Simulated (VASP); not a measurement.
Here is a VASP 6.6.1 calculation.

File INCAR:

```
  ALGO = Normal
  DIPOL = 0.5 0.5 0.302
  EDIFF = 1E-7
  ENCUT = 520
  GGA = PE
  IDIPOL = 3
  ISIF = 2
  ISMEAR = -1
  LASPH = True
  LCHARG = False
  LDIPOL = True
  LREAL = False
  LWAVE = False
  NBANDS = 19
  NELM = 100
  PREC = Accurate
  SIGMA = 0.02
```

The input KPOINTS:

```
k-points
0
Gamma
  12 12 1
```

File POSCAR:

```
CrSeS
1.0
    3.1546734031      0.0000000000      0.0000000000
   -1.5773367015      2.7320273078      0.0000000000
    0.0000000000      0.0000000000     29.8097977360
Cr S Se
1 1 1
Direct
    0.0000000000      0.0000000000      0.3046117854
    0.3333333333      0.6666666667      0.3508380455
    0.6666666667      0.3333333333      0.2502926447
```

Potentials or basis: VASP PAW PBE potentials, release 64 (Cr_pv, S, Se).

Launch:

```bash
$ cat potpaw_PBE.64/Cr_pv/POTCAR potpaw_PBE.64/S/POTCAR potpaw_PBE.64/Se/POTCAR > POTCAR
$ mpirun -np 1 vasp_std > vasp.out
```

Predict the largest force.

0.315 eV/Å.

What does it give for the band gap on the k mesh?

Zero (band 12 reaches -2.45 eV, above the bottom of band 13 at -2.47 eV).

Forces in eV/Å, atoms in the order of the input:
```
Cr   0.000  0.000  0.090
S    0.000  0.000  0.225
Se   0.000  0.000 -0.315
```

Caveat: the run has no spin polarisation. Spin polarisation is off, so any magnetic state and its effect on volume and gap are missing.

The PBE single point behind this (3 atoms in its input) needed 3.4 min of wall time on one MPI rank of Intel Xeon Platinum 8488C (Sapphire Rapids). The host was shared, so the time is rough.
